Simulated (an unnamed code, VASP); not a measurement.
## One calculation of SnO2, two programs

```xyz
6
Lattice="3.2113 0.0000 0.0000 -1.6056 2.7811 0.0000 0.0000 0.0000 10.3367" Properties=species:S:1:pos:R:3 pbc="T T T"
Sn   -0.2087   -0.6261    5.1683
Sn    0.2087    0.6261    0.0000
O     1.3943    0.2930    4.1538
O     1.8169    1.5610    1.0145
O    -0.2113    1.2200    6.1829
O     0.2113    2.4880    9.3222
```

Change from the starting cell: mode 1 frozen in at -0.211 Å and mode 2 at -0.634 Å (largest displacements).

Alike in both runs: task single point; functional PBE; dispersion D3(BJ); k mesh 12 × 12 × 4; occupations gaussian, width 0.05 eV; no spin polarisation.

|  | VASP | unnamed code |
| --- | --- | --- |
| version | VASP 6.6.1 | unnamed code |
| potentials or method | VASP PAW PBE potentials, release 64 (Sn_d, O) | scalar-relativistic, plane waves, PAW |
| plane-wave cutoff (eV) | 520 | 520 |
| valence electrons in the cell | 52 | 52 |

The unnamed code gave:

| Quantity | Value |
| --- | --- |
| gap on the k mesh at the Fermi level (eV) | 2.21 |
| least direct gap on the mesh (eV) | 2.51 |
| pressure (GPa) | -0.2 |
| traceless stress, the component that is largest in VASP (GPa) | -0.99 |
| rms of the force components (eV/Å) | 0.049 |

Problem. What did VASP give for the same quantities?

Solution. gap on the k mesh at the Fermi level (eV): 2.18; least direct gap on the mesh (eV): 2.49; pressure (GPa): 0.3; traceless stress, the component that is largest in VASP (GPa): -1.34; rms of the force components (eV/Å): 0.067.

Atom by atom the forces differ by 0.027 eV/Å (rms over components).

Cost of the runs:

|  | VASP | unnamed code |
| --- | --- | --- |
| wall time | not given | 81 s |
| run on | 1 core | 2 threads |
| processor | AMD EPYC 9R45 (Zen 5) | Arm Neoverse N1 |
| launch command | `mpirun -np 1 vasp_std > vasp.out` | `dft run input.yaml --threads 2 --pin off --max-ram 4096MiB --backend cpu --events-out ev --progress --plain --runs-dir out` |

Each time is that of a single run on a host shared with other jobs, which can slow it. A time includes anything else that the run computed. The unnamed code was a development build. These times show the scale of the cost.
